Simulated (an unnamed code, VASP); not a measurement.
## Two plane-wave programs on Pd

```
CELL_PARAMETERS angstrom
0.00000 1.72129 1.72129
1.72129 0.00000 1.72129
1.72129 1.72129 0.00000
ATOMIC_POSITIONS crystal
Pd 0.00000 0.00000 0.00000
```

Change from the starting cell: volume scaled by 0.701, to set the pressure.

Alike in both runs: task single point; functional PBEsol; k mesh 19 × 19 × 19; occupations fermi-dirac, width 0.05 eV; no spin polarisation.

```csv
,VASP,unnamed code
version,VASP 6.6.1,unnamed code
potentials or method,"VASP PAW PBE potentials, release 64 (Pd)","PAW with the unnamed code's default frozen-core files, scalar-relativistic"
plane-wave cutoff (eV),500,420
valence electrons in the cell,10,18
```

The unnamed code gave:

* pressure (GPa): 185.5

Task: What did VASP give for the same quantities?

Result: Pressure (GPa): 185.6.

VASP's potentials were made for PBE, not for PBEsol. Both programs put the cell under a high pressure, so it lies far from rest at this level. VASP's potentials hold 10 valence electrons a cell and the unnamed code's 18, so a difference there can come from the potentials and not from the codes.

Noted on VASP's run: the cell as given lies far from equilibrium.

Cost of the runs:

- unnamed code: 1.6 s of wall time on 1 thread of an Arm Neoverse V2, started by `dft run input.yaml --threads 1 --pin off --max-ram 3584MiB --backend cpu --events-out ev --progress --plain --runs-dir out`.

Each run was timed once on a shared host, so it is rough. A run may also have computed things that aren't shown. The unnamed code was a development build. These times show the scale of the cost.
